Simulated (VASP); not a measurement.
# MgZn15O16 (P1) in VASP: single point with HSE06

Aim: the single point of MgZn15O16 with HSE06.

Program: VASP 6.6.1. These are calculated values, not measurements. Logs are shortened: lines on timing, memory, paths and dates and some standing lists are left out, and cuts for length are marked.

## (1) The cell of the first run

The typed cell holds 64 atoms: a = 8.525 Å, b = 8.525 Å, c = 8.525 Å, α = 90.00°, β = 90.00°, γ = 90.00°.

## (2) Single point, HSE06

POSCAR reads:

```
MgZn15O16
1.0
    8.5245250000      0.0000000000      0.0000000000
    0.0000000000      8.5245250000      0.0000000000
    0.0000000000      0.0000000000      8.5245250000
O Zn Mg
32 30 2
Direct
    0.2497740000      0.0002090000      0.9999720000
    0.2496750000      0.0004280000      0.4998280000
    0.2501740000      0.4999230000      0.9984270000
    0.2502830000      0.5000730000      0.5015610000
    0.7495850000      0.0006590000      0.0001120000
    0.7496620000      0.0006200000      0.4997560000
    0.7494380000      0.5002950000      0.9999010000
    0.7497160000      0.5003920000      0.5001390000
    0.9996330000      0.2504080000      0.9999260000
    0.9995960000      0.2506120000      0.5001120000
    0.9993560000      0.7504590000      0.9985640000
    0.9995760000      0.7507570000      0.5014150000
    0.4998620000      0.2498690000      0.0000290000
    0.4999810000      0.2501650000      0.4998000000
    0.4998170000      0.7506530000      0.0000460000
    0.4997850000      0.7505270000      0.4998060000
    0.9995330000      0.0005150000      0.2499300000
    0.9997370000      0.9988550000      0.7498940000
    0.0000480000      0.5004820000      0.2500030000
    0.0020430000      0.5028690000      0.7502310000
    0.4999300000      0.0003320000      0.2501450000
    0.4993810000      0.9999770000      0.7496540000
    0.4995980000      0.5002930000      0.2498960000
    0.4981380000      0.5003040000      0.7498500000
    0.2497040000      0.2501870000      0.2499740000
    0.2498790000      0.2518900000      0.7501020000
    0.2496240000      0.7502310000      0.2498850000
    0.2472820000      0.7478150000      0.7497720000
    0.7498470000      0.2507240000      0.2499420000
    0.7498130000      0.2505740000      0.7499530000
    0.7497280000      0.7500970000      0.2500790000
    0.7512230000      0.7507020000      0.7500260000
    0.9996680000      0.0005270000      0.0000940000
    0.9997560000      0.0006290000      0.4997340000
    0.9997210000      0.5004760000      0.9999970000
    0.9998210000      0.5005770000      0.4999220000
    0.4996750000      0.0003950000      0.0000310000
    0.4996830000      0.0004650000      0.4998680000
    0.4999030000      0.5002150000      0.0001270000
    0.5000830000      0.5004080000      0.4997820000
    0.2497730000      0.2502360000      0.0000870000
    0.2498970000      0.2501670000      0.4997650000
    0.2496710000      0.7501440000      0.9998380000
    0.2497890000      0.7501880000      0.4999910000
    0.7497630000      0.2505190000      0.0001180000
    0.7496700000      0.2503780000      0.4998420000
    0.7495060000      0.7505920000      0.0000890000
    0.7494880000      0.7506190000      0.4998010000
    0.2497920000      0.0001720000      0.2499160000
    0.2497490000      0.0003090000      0.7499660000
    0.2498600000      0.5002560000      0.2500140000
    0.7495980000      0.0004600000      0.2499100000
    0.7494600000      0.0006940000      0.7499630000
    0.7497820000      0.5005140000      0.2500010000
    0.7498280000      0.5004540000      0.7500470000
    0.9997730000      0.2504700000      0.2500560000
    0.9996410000      0.2504500000      0.7499050000
    0.9997370000      0.7504670000      0.2500710000
    0.4997180000      0.2503360000      0.2498790000
    0.4998500000      0.2502520000      0.7499140000
    0.4996620000      0.7503350000      0.2499110000
    0.4996510000      0.7503370000      0.7499700000
    0.2502080000      0.4997780000      0.7499910000
    0.9992310000      0.7509360000      0.7499210000
```

INCAR.step1 reads:

```
ALGO = Normal ; EDIFF = 1E-5
ENCUT = 520 ; GGA = PE
ISIF = 2 ; ISMEAR = -1
LASPH = T ; LREAL = Auto
LUSENCCL = F ; LWAVE = T
NBANDS = 316 ; NELM = 60
PREC = Accurate ; SIGMA = 0.05
```

INCAR.step2 reads:

```
ALGO = Normal ; EDIFF = 1E-7
ENCUT = 520 ; GGA = PE
HFSCREEN = 0.2079 ; ISIF = 2
ISMEAR = -1 ; ISTART = 1
LASPH = T ; LCHARG = T
LELF = T ; LHFCALC = T
LREAL = Auto ; LUSENCCL = F
LVHAR = T ; LWAVE = F
NBANDS = 316 ; NELM = 60
PREC = Accurate ; PRECFOCK = Fast
SIGMA = 0.05
```

KPOINTS reads:

```
k-points
0
Gamma
  1 1 1
```

Potentials or basis: VASP PAW PBE potentials, release 64 (O, Zn, Mg).

On the command line:

```bash
cat potpaw_PBE.64/O/POTCAR potpaw_PBE.64/Zn/POTCAR potpaw_PBE.64/Mg/POTCAR > POTCAR
cp INCAR.step1 INCAR
mpirun -np 1 vasp_gam > vasp.out
cp INCAR.step2 INCAR
mpirun -np 1 vasp_gam > vasp.out
```

OUTCAR:

```text
EDIFF = 1E-7
   ENCUT = 520
   GGA = PE
   HFSCREEN = 0.2079
   ISIF = 2
   ISMEAR = -1
   ISTART = 1
   LASPH = T
   LHFCALC = T
   LREAL = Auto
   NELM = 60
   PREC = Accurate
   PRECFOCK = Fast

 ion  position               nearest neighbor table
   1  0.250  0.000  1.000-  37 2.13  49 2.13  50 2.13  41 2.13  43 2.13  33 2.13
   2  0.250  0.000  0.500-  42 2.13  49 2.13  34 2.13  38 2.13  50 2.13  44 2.13
   3  0.250  0.500  0.998-  63 2.12  41 2.13  39 2.13  43 2.13  35 2.14  51 2.14
   4  0.250  0.500  0.502-  63 2.12  40 2.13  42 2.13  44 2.13  36 2.14  51 2.14
   5  0.750  0.001  0.000-  52 2.13  45 2.13  37 2.13  47 2.13  33 2.13  53 2.13
   6  0.750  0.001  0.500-  46 2.13  52 2.13  38 2.13  48 2.13  34 2.13  53 2.13
[... 76 lines left out ...]
  58  1.000  0.750  0.250-  27 2.13  19 2.13  31 2.13  17 2.13  12 2.14  11 2.14  36 3.01  49 3.01
                            34 3.01  54 3.01  44 3.01  48 3.01  33 3.01  35 3.01  52 3.01  43 3.01
  59  0.500  0.250  0.250-  13 2.13  14 2.13  23 2.13  21 2.13  25 2.13  29 2.13  39 3.01  42 3.01
                            41 3.01  52 3.01  51 3.01  37 3.01  45 3.01  38 3.01  46 3.01  40 3.01
  60  0.500  0.250  0.750-  30 2.13  26 2.13  24 2.13  14 2.13  13 2.13  22 2.13  53 3.01  63 3.01
                            38 3.01  46 3.01  37 3.01  50 3.01  42 3.01  45 3.01  39 3.01  55 3.01
  61  0.500  0.750  0.250-  15 2.13  16 2.13  21 2.13  27 2.13  23 2.13  31 2.13  47 3.01  49 3.01
                            48 3.01  40 3.01  51 3.01  39 3.01  37 3.01  54 3.01  44 3.01  52 3.01
  62  0.500  0.750  0.750-  22 2.13  24 2.13  15 2.13  16 2.13  32 2.14  28 2.15  44 3.01  43 3.01
                            50 3.01  47 3.01  63 3.01  48 3.01  55 3.01  40 3.01  37 3.01  53 3.01
  63  0.250  0.500  0.750-  26 2.11  24 2.11  28 2.11  20 2.12   4 2.12   3 2.12  60 3.01  41 3.01
                            39 3.01  42 3.01  57 3.01  62 3.01  40 3.01  43 3.02  44 3.02  36 3.02
  64  0.999  0.751  0.750-  18 2.11  32 2.11  28 2.11  20 2.11  12 2.12  11 2.12  53 3.01  33 3.01
                            48 3.01  34 3.01  55 3.01  50 3.01  47 3.01  43 3.02  36 3.02  44 3.02

  LATTYP: Found a simple cubic cell.
 ALAT       =     8.5245250000

  Lattice vectors:

 A1 = (   8.5245250000,   0.0000000000,   0.0000000000)
 A2 = (   0.0000000000,   8.5245250000,   0.0000000000)
 A3 = (   0.0000000000,   0.0000000000,   8.5245250000)

Analysis of symmetry for initial positions (statically):
=====================================================================
 Subroutine PRICEL returns:
 Original cell was already a primitive cell.

 Routine SETGRP: Setting up the symmetry group for a
 simple cubic supercell.

 Subroutine GETGRP returns: Found  1 space group operations
 (whereof  1 operations were pure point group operations)
 out of a pool of 48 trial point group operations.

[... 234 lines left out ...]
     AMIX_MAG =   1.60;   BMIX_MAG =  1.00
  volume/ion in A,a.u.               =       9.68        65.32
  Fermi-wavevector in a.u.,A,eV,Ry     =   1.579173  2.984203 33.930015  2.493786
  Thomas-Fermi vector in A             =   2.679592
   LORBIT       =      0    0 simple, 1 ext, 2 COOP (PROOUT), +10 PAW based schemes
   GGA     = PE    functional components
   LHFCALC =     T    Hartree Fock is set to
   PRECFOCK=fast      Normal, Fast or Accurate (Low or Medium for compatibility)
   ENCUT4O =  -1.0   cutoff for four orbital integrals eV
   NKREDX  =     1    reduce k-point grid by
   NKREDY  =     1    reduce k-point grid by
   NKREDZ  =     1    reduce k-point grid by
   AEXX    =    0.2500 exact exchange contribution
   HFSCREEN=    0.2079 screening length (either q_TF or 0.3 A-1)
   HFSCREENC=   0.2079 screening length for correlation (either q_TF or 0.3 A-1)
   ENCUTFOCK=  -1.0 apply spherical cutoff to Coloumb kernel
   IVDW    =     0    specifies the selected vdW correction
   LEPSILON=     F    determine dielectric tensor
   LRPA    =     F    only Hartree local field effects (RPA)
 non-spin polarized calculation
  energy-cutoff  :      520.00
  volume of cell :      619.46
 maximum number of plane-waves:      8416
 NGX is ok and might be reduce to    64

 number of electron     556.0000991 magnetization

 Free energy of the ion-electron system (eV)
  ---------------------------------------------------
  ext. energy  EPLUGINS =         0.00000000
  ---------------------------------------------------
  free energy    TOTEN  =      -361.62004485 eV

  energy without entropy =     -361.62004485  energy(sigma->0) =     -361.62004485

 E-fermi :   2.9206     XC(G=0):  -9.9986

 val. band max:        1.6461917345   @ k =   0.0000   0.0000   0.0000
 cond. band min:       4.4926491668   @ k =   0.0000   0.0000   0.0000
 fundamental gap:      2.8464574322
 Fermi energy:         2.9205629474

 k-point     1 :       0.0000    0.0000    0.0000
  band No.  band energies     occupation
      1     -18.4646      2.00000
      2     -17.6764      2.00000
      3     -17.6754      2.00000
      4     -17.6748      2.00000
      5     -17.6737      2.00000
      6     -17.6434      2.00000
[... 282 lines left out ...]
    289       8.9548      0.00000
    290       8.9579      0.00000
 [bands above 290 left out]

------------------------ aborting loop because EDIFF is reached ----------------------------------------

  FORCE on cell =-STRESS in cart. coord.  units (eV):
  Direction    XX          YY          ZZ          XY          YZ          ZX
  --------------------------------------------------------------------------------------
  -------------------------------------------------------------------------------------
  Total        9.5871187      9.5922315      9.4952338     -0.0941282      0.0045178     -0.0162612
  in kB       24.7963706     24.8095945     24.5587173     -0.2434555      0.0116848     -0.0420584
  external PRESSURE =      24.7215608 kB  Pullay stress =       0.0000000 kB

 VOLUME and BASIS-vectors are now :
 -----------------------------------------------------------------------------
  energy-cutoff  :      520.00
  volume of cell :      619.46
      direct lattice vectors                 reciprocal lattice vectors
     8.524525000  0.000000000  0.000000000     0.117308589  0.000000000  0.000000000
     0.000000000  8.524525000  0.000000000     0.000000000  0.117308589  0.000000000
     0.000000000  0.000000000  8.524525000     0.000000000  0.000000000  0.117308589

 POSITION                                       TOTAL-FORCE (eV/Angst)
 -----------------------------------------------------------------------------------
      2.12920      0.00178      8.52429         0.001910      0.010546     -0.013106
      2.12836      0.00365      4.26080         0.008416      0.006245      0.016907
      2.13261      4.26161      8.51112         0.002547      0.009057     -0.113840
      2.13354      4.26288      4.27557        -0.014934     -0.010595      0.109598
      6.38986      0.00562      0.00095        -0.004594     -0.001966     -0.001362
      6.39051      0.00529      4.26018        -0.002247      0.001856      0.003963
[... 56 lines left out ...]
      2.13290      4.26037      6.39332        -0.019254      0.021890     -0.003828
      8.51797      6.40137      6.39272         0.017718     -0.020624      0.001389
 -----------------------------------------------------------------------------------
    total drift:                                0.016932     -0.034174      0.005826

  FREE ENERGIE OF THE ION-ELECTRON SYSTEM (eV)
  ---------------------------------------------------
  free  energy   TOTEN  =      -361.6200448492 eV

  energy  without entropy=     -361.6200448491  energy(sigma->0) =     -361.62004485
```

It took 26 min on 1 × NVIDIA H100 80GB with 1 thread of AMD EPYC 7R13 (Zen 3), shared host; peak memory 1.5 GiB.

Results:

```yaml
Free_energy: -361.6200 eV
Pressure: 2.5 GPa
Largest_force: 0.132 eV/Å
Band_gap_on_the_k_mesh: 2.85 eV
```

Forces in eV/Å, atoms in the order of the input:
```
O    0.002  0.011 -0.013
O    0.008  0.006  0.017
O    0.003  0.009 -0.114
O   -0.015 -0.011  0.110
O   -0.005 -0.002 -0.001
O   -0.002  0.002  0.004
O    0.002 -0.002 -0.012
O   -0.004 -0.003  0.010
O   -0.003 -0.005 -0.015
O    0.003 -0.012  0.011
O    0.003  0.014 -0.121
O   -0.009 -0.010  0.119
O    0.004  0.003  0.002
O    0.000  0.002 -0.002
O    0.000 -0.005 -0.020
O    0.003  0.001  0.019
O    0.010 -0.021 -0.002
O    0.020 -0.126  0.009
O    0.009  0.015 -0.003
O    0.088  0.080 -0.018
O   -0.014  0.000 -0.009
O   -0.009 -0.004  0.015
O   -0.009  0.003  0.000
O   -0.115  0.025  0.014
O   -0.002  0.018 -0.003
O   -0.026  0.120 -0.012
O   -0.014 -0.010  0.001
O   -0.081 -0.077  0.017
O   -0.001 -0.004  0.002
O    0.015  0.010  0.003
O    0.014  0.010 -0.008
O    0.128 -0.033 -0.005
Zn  -0.004 -0.016 -0.014
Zn  -0.009 -0.018  0.018
Zn   0.021  0.016 -0.033
Zn   0.019  0.016  0.042
Zn   0.004  0.002  0.005
Zn   0.005 -0.002 -0.009
Zn  -0.019  0.000 -0.019
Zn  -0.024 -0.007  0.017
Zn   0.000  0.011 -0.013
Zn  -0.001  0.023  0.020
Zn  -0.020 -0.015 -0.031
Zn  -0.020 -0.012  0.032
Zn  -0.002 -0.008  0.005
Zn   0.002  0.003 -0.007
Zn   0.021 -0.001 -0.011
Zn   0.023  0.002  0.018
Zn   0.000  0.005  0.000
Zn  -0.023 -0.025 -0.003
Zn   0.000 -0.003 -0.001
Zn   0.002  0.006  0.003
Zn   0.022 -0.020 -0.003
Zn   0.001 -0.009  0.001
Zn   0.020  0.021 -0.005
Zn  -0.007 -0.001 -0.005
Zn   0.023  0.025  0.004
Zn  -0.006  0.005 -0.005
Zn   0.009 -0.005  0.004
Zn  -0.014  0.015  0.000
Zn   0.002  0.006  0.002
Zn  -0.023 -0.019 -0.004
Mg  -0.019  0.022 -0.004
Mg   0.018 -0.021  0.001
```

Caveat: the k points lie up to 0.74 Å⁻¹ apart; the PAW data sets were made with another functional, which shifts forces and pressure a little. A k mesh can miss the band edges.
